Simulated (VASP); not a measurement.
A run of VASP 6.6.1 is set up as follows.

File INCAR:

```
ALGO = Normal
EDIFF = 1E-7
ENCUT = 520
GGA = PS
ISIF = 2
ISMEAR = -1
LASPH = True
LCHARG = False
LREAL = False
LWAVE = False
NBANDS = 18
NELM = 60
PREC = Accurate
SIGMA = 0.05
```

The input KPOINTS:

```
k-points
0
Gamma
  9 9 9
```

Contents of POSCAR:

```
CdAu
1.0
    3.3200000000      0.0000000000      0.0000000000
    0.0000000000      3.3200000000      0.0000000000
    0.0000000000      0.0000000000      3.3200000000
Cd Au
1 1
Direct
    0.5250000000      0.5250000000      0.5250000000
   -0.0250000000     -0.0250000000     -0.0250000000
```

Potentials or basis: VASP PAW PBE potentials, release 64 (Cd, Au).

Launch:

```sh
$ cat potpaw_PBE.64/Cd/POTCAR potpaw_PBE.64/Au/POTCAR > POTCAR
$ mpirun -np 1 vasp_std > vasp.out
```

(1) Predict the largest force.

(2) Predict the pressure.

Results:

(1) 1.533 eV/Å.

(2) 4.7 GPa.

Caveat: the cell differs from its parent crystal (shortest bond scaled by 1.1); the PAW data sets were made with another functional, which shifts forces and pressure a little.

The PBEsol single point behind this (2 atoms in its input) took 1.9 min of wall time on one MPI rank of AMD EPYC 7R13. The host was shared with other jobs, which can slow a run.
